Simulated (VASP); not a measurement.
# Al2BP3 (P1) in VASP: relaxation of cell and atoms with PBE

Aim: the relaxation of cell and atoms of Al2BP3 with PBE.

Program: VASP 6.6.1. These are calculated values, not measurements. Logs are shortened: lines on timing, memory, paths and dates and some standing lists are left out, and cuts for length are marked.

## Step 1: The cell of the first run

The typed cell holds 12 atoms: a = 3.704 Å, b = 3.648 Å, c = 18.088 Å, α = 89.24°, β = 91.68°, γ = 120.85°.

## Step 2: Relaxation of cell and atoms, PBE

Contents of INCAR:

```
ALGO = Normal
EDIFF = 1E-6
EDIFFG = -0.025
ENCUT = 600
GGA = PE
IBRION = 2
ISIF = 3
ISMEAR = 0
LASPH = True
LCHARG = False
LREAL = False
LWAVE = False
NELM = 100
NSW = 80
PREC = Accurate
SIGMA = 0.1
```

Contents of KPOINTS:

```
k-points
0
Gamma
  6 6 1
```

Contents of POSCAR:

```
Al2BP3
1.0
    3.7039423167     -0.0108107938     -0.0533551805
   -1.8613335804      3.1370145258      0.0236679626
   -0.2701998372     -0.0175991071     18.0861414553
Al B P
4 2 6
Direct
    0.3767514402      0.7021493856      0.0138522086
    0.3294115645      0.6922739796      0.3441267610
    0.3150247349      0.6494240537      0.6596489992
    0.6824925066      0.3408861678      0.8327663089
    0.6220859320      0.3372358911      0.1691814669
    0.7020793443      0.3591011826      0.5033034301
    0.3122645242      0.6232986493      0.1406991834
    0.3567084180      0.6675217098      0.4645475559
    0.2982757030      0.6482297465      0.7817623004
    0.6499387884      0.3308503164      0.2832356196
    0.6868247071      0.3139487753      0.6012121926
    0.6681423368      0.3350801423      0.9556639934
```

Potentials or basis: VASP PAW PBE potentials, release 64 (Al, B, P).

The run is started by

```bash
cat potpaw_PBE.64/Al/POTCAR potpaw_PBE.64/B/POTCAR potpaw_PBE.64/P/POTCAR > POTCAR
mpirun -np 1 vasp_std > vasp.out
```

OUTCAR:

```text
EDIFF = 1E-6
   EDIFFG = -0.025
   ENCUT = 600
   GGA = PE
   IBRION = 2
   ISIF = 3
   ISMEAR = 0
   LASPH = True
   LREAL = False
   NELM = 100
   NSW = 80
   PREC = Accurate

 ion  position               nearest neighbor table
   1  0.377  0.702  0.014-  12 2.25   7 2.31  12 2.38  12 2.46
   2  0.329  0.692  0.344-   8 2.18  10 2.28  10 2.40  10 2.47
   3  0.315  0.649  0.660-   9 2.21  11 2.24  11 2.34  11 2.52
   4  0.682  0.341  0.833-   9 2.19  12 2.22   9 2.36   9 2.38
   5  0.622  0.337  0.169-   7 1.96  10 2.06   7 2.28   7 2.30
   6  0.702  0.359  0.503-  11 1.78   8 2.19   8 2.22   8 2.28
   7  0.312  0.623  0.141-   5 1.96   5 2.28   5 2.30   1 2.31
   8  0.357  0.668  0.465-   2 2.18   6 2.19   6 2.22   6 2.28
   9  0.298  0.648  0.782-   4 2.19   3 2.21   4 2.36   4 2.38
  10  0.650  0.331  0.283-   5 2.06   2 2.28   2 2.40   2 2.47
  11  0.687  0.314  0.601-   6 1.78   3 2.24   3 2.34   3 2.52
  12  0.668  0.335  0.956-   4 2.22   1 2.25   1 2.38   1 2.46

  LATTYP: Found a triclinic cell.
 ALAT       =     3.6477366962
 B/A-ratio  =     1.7170233660
 C/A-ratio  =     5.4134163751
 COS(alpha) =     0.0004807395
 COS(beta)  =     0.2045607906
 COS(gamma) =     0.8615043481

  Lattice vectors:

 A1 = (   1.8613335804,  -3.1370145258,  -0.0236679626)
 A2 = (   0.0187248441,  -6.2632182578,   0.0060192553)
 A3 = (   7.6780844706,  -0.0040224805, -18.1928518163)

Analysis of symmetry for initial positions (statically):
=====================================================================
 Subroutine PRICEL returns:
 Original cell was already a primitive cell.

 Routine SETGRP: Setting up the symmetry group for a
 triclinic supercell.

 Subroutine GETGRP returns: Found  1 space group operations
 (whereof  1 operations were pure point group operations)
 out of a pool of  2 trial point group operations.

The static configuration has the point symmetry C_1 .

Analysis of symmetry for dynamics (positions and initial velocities):
=====================================================================
 Subroutine PRICEL returns:
 Original cell was already a primitive cell.

 Routine SETGRP: Setting up the symmetry group for a
 triclinic supercell.

 Subroutine GETGRP returns: Found  1 space group operations
 (whereof  1 operations were pure point group operations)
 out of a pool of  2 trial point group operations.

The dynamic configuration has the point symmetry C_1 .

 Subroutine INISYM returns: Found  1 space group operations
 (whereof  1 operations are pure point group operations),
 and found     1 'primitive' translations

[... 112 lines left out ...]
   NSW    =     80    number of steps for IOM
   IBRION =      2    ionic relax: 0-MD 1-quasi-New 2-CG
   NFREE  =      1    steps in history (QN), initial steepest desc. (CG)
   ISIF   =      3    stress and relaxation
   ISYM   =      2    0-nonsym 1-usesym 2-fastsym
   POTIM  = 0.5000    time-step for ionic-motion
   TEBEG  =    0.0;   TEEND  =   0.0 temperature during run
   PSTRESS=    0.0 pullay stress
   NELECT =      48.0000    total number of electrons
   NUPDOWN=      -1.0000    fix difference up-down
   EMIN   =  10.00;   EMAX   =-10.00  energy-range for DOS
   EFERMI =   0.00;   METHOD = LEGACY
   ISMEAR =     0;   SIGMA  =   0.10  broadening in eV -4-tet -1-fermi 0-gaus
   EFERMI_NEDOS =   21; number of points for ismear=-14 and -15
   IALGO  =     38    algorithm
   IMIX   =      4    mixing-type and parameters
     AMIX     =   0.40;   BMIX     =  1.00
     AMIX_MAG =   1.60;   BMIX_MAG =  1.00
  volume/ion in A,a.u.               =      17.48       117.95
  Fermi-wavevector in a.u.,A,eV,Ry     =   1.001372  1.892318 13.643174  1.002745
  Thomas-Fermi vector in A             =   2.133789
   LORBIT       =      0    0 simple, 1 ext, 2 COOP (PROOUT), +10 PAW based schemes
   GGA     = PE    functional components
   LHFCALC =     F    Hartree Fock is set to
   AEXX    =    0.0000 exact exchange contribution
   IVDW    =     0    specifies the selected vdW correction
   LEPSILON=     F    determine dielectric tensor
   LRPA    =     F    only Hartree local field effects (RPA)
 conjugate gradient relaxation of ions
 non-spin polarized calculation
 Gauss-broadening in eV      SIGMA  =   0.10
  energy-cutoff  :      600.00
  volume of cell :      209.74
 maximum number of plane-waves:      7039
 NGX is ok and might be reduce to    30

--------------------------------------- Ionic step        1  -------------------------------------------

 number of electron      47.9999999 magnetization

 Free energy of the ion-electron system (eV)
  ---------------------------------------------------
  ext. energy  EPLUGINS =         0.00000000
  ---------------------------------------------------
  free energy    TOTEN  =       -62.50321499 eV

  energy without entropy =      -62.49823147  energy(sigma->0) =      -62.50072323

------------------------ aborting loop because EDIFF is reached ----------------------------------------

  FORCE on cell =-STRESS in cart. coord.  units (eV):
  Direction    XX          YY          ZZ          XY          YZ          ZX
  --------------------------------------------------------------------------------------
  -------------------------------------------------------------------------------------
  Total       -3.8858011      1.8154283     16.1629238      2.9347385     -2.9247263      1.5757909
  in kB      -29.6832306     13.8678683    123.4668942     22.4181622    -22.3416804     12.0373027
  external PRESSURE =      35.8838440 kB  Pullay stress =       0.0000000 kB
[... 119 lines left out ...]
  FREE ENERGIE OF THE ION-ELECTRON SYSTEM (eV)
  ---------------------------------------------------
  free  energy   TOTEN  =       -63.8083251170 eV

  energy  without entropy=      -63.8083004192  energy(sigma->0) =      -63.80831277

[... ionic steps 4 to 21 ...]

--------------------------------------- Ionic step       22  -------------------------------------------

 number of electron      47.9999999 magnetization

------------------------ aborting loop because EDIFF is reached ----------------------------------------
[... 87 lines left out ...]
--------------------------------------- Ionic step       24  -------------------------------------------

 number of electron      47.9999999 magnetization

 Free energy of the ion-electron system (eV)
  ---------------------------------------------------
  ext. energy  EPLUGINS =         0.00000000
  ---------------------------------------------------
  free energy    TOTEN  =       -64.18635018 eV

  energy without entropy =      -64.18635018  energy(sigma->0) =      -64.18635018

 E-fermi :   6.0080     XC(G=0):  -9.5550

 val. band max:        5.5629777263   @ k =   0.0000   0.0000   0.0000
 cond. band min:       6.4880796214   @ k =   0.0000   0.0000   0.0000
 fundamental gap:      0.9251018951
 Fermi energy:         6.0079752181

 k-point     1 :       0.0000    0.0000    0.0000
  band No.  band energies     occupation
      1      -7.5705      2.00000
      2      -7.3443      2.00000
      3      -6.6876      2.00000
      4      -6.0064      2.00000
      5      -5.8509      2.00000
      6      -5.2403      2.00000
[... 708 lines left out ...]
  FREE ENERGIE OF THE ION-ELECTRON SYSTEM (eV)
  ---------------------------------------------------
  free  energy   TOTEN  =       -64.1863501765 eV

  energy  without entropy=      -64.1863501765  energy(sigma->0) =      -64.18635018

 reached required accuracy - stopping structural energy minimisation
```

Wall time 30 min (1 thread of Intel Xeon Platinum 8488C (Sapphire Rapids), shared host); peak memory 0.46 GiB.

What came out:

* Free energy: -64.1864 eV
* Relaxed volume: 17.80 Å³/atom
* Relaxed cell: a = 3.654 Å, b = 3.654 Å, c = 18.480 Å, α = 89.98°, β = 90.06°, γ = 120.02°
* Space group after relaxing (to 0.1 Å): P3m1 (No. 156)
* Energy gained by relaxing: 140.3 meV/atom
* Ionic steps: 24
* Pressure after relaxing: 0.0 GPa
* Largest force after relaxing: 0.024 eV/Å
* Band gap on the k mesh: 0.93 eV

Forces on the atoms (eV/Å):
```
Al   0.010 -0.011 -0.013
Al   0.013 -0.004  0.003
Al  -0.007 -0.002  0.005
Al  -0.003  0.000  0.006
B    0.010 -0.010  0.000
B   -0.002  0.006 -0.004
P    0.003 -0.010 -0.006
P   -0.005  0.001  0.015
P    0.004  0.004  0.007
P    0.004  0.014 -0.009
P   -0.020  0.001 -0.014
P   -0.008  0.010  0.009
```

The path:
```csv
step,energy change (eV),largest force (eV/Å),pressure (GPa),volume (Å³)
1,0.0000,4.0250,3.59,209.74
2,-0.8937,1.9462,-2.94,221.41
3,-1.3051,1.3537,-1.81,216.71
4,-1.5788,0.5664,0.44,212.34
5,-1.5798,0.5762,0.30,212.58
6,-1.6329,0.2829,0.29,212.99
7,-1.6334,0.2314,0.28,212.96
8,-1.6481,0.1739,-0.12,213.89
9,-1.6499,0.1973,-0.31,214.34
10,-1.6595,0.1407,-0.07,213.86
11,-1.6615,0.1653,0.10,213.52
12,-1.6688,0.0986,0.07,213.52
13,-1.6696,0.1179,0.06,213.52
14,-1.6755,0.0939,-0.11,213.77
15,-1.6760,0.0995,-0.18,213.87
16,-1.6788,0.0773,0.12,213.24
17,-1.6789,0.0712,0.08,213.33
18,-1.6802,0.0676,0.02,213.49
19,-1.6803,0.0730,0.01,213.52
20,-1.6815,0.0508,-0.05,213.68
21,-1.6817,0.0742,-0.08,213.78
22,-1.6826,0.0405,0.01,213.63
23,-1.6827,0.0395,0.04,213.58
24,-1.6831,0.0244,-0.01,213.64
```

Final structure:
```xyz
12
Lattice="3.6539 -0.0002 -0.0029 -1.8281 3.1641 0.0015 -0.0057 -0.0033 18.4796" Properties=species:S:1:pos:R:3 pbc="T T T"
Al   -0.0107    2.1141    0.2270
Al   -0.0159    2.1070    6.1779
Al    0.0212    2.1037   12.1234
Al    1.8255    1.0481   15.4103
B     1.8084    1.0639    3.2457
B     1.8370    1.0470    9.1935
P    -0.0184    2.1197    2.6225
P     0.0066    2.1025    8.5691
P    -0.0015    2.1024   14.4832
P     1.8098    1.0525    5.2378
P     1.8482    1.0489   11.1858
P     1.8116    1.0550   17.7731
```

Levels at points of the mesh, in eV from the valence-band top:
```csv
k point,band 20,band 21,band 22,band 23,band 24,band 25,band 26,band 27,band 28,band 29
"(0.00, 0.00, 0.00)",-0.35,-0.23,-0.22,0.00,0.00,0.93,1.14,2.71,2.84,2.86
"(0.50, 0.00, 0.00)",-2.17,-2.07,-1.66,-1.50,-1.16,1.03,1.09,1.59,1.75,2.08
"(0.00, 0.50, 0.00)",-2.17,-2.07,-1.66,-1.49,-1.16,1.03,1.10,1.59,1.74,2.08
"(0.50, 0.50, 0.00)",-2.17,-2.05,-1.66,-1.49,-1.16,1.03,1.10,1.61,1.71,2.08
```
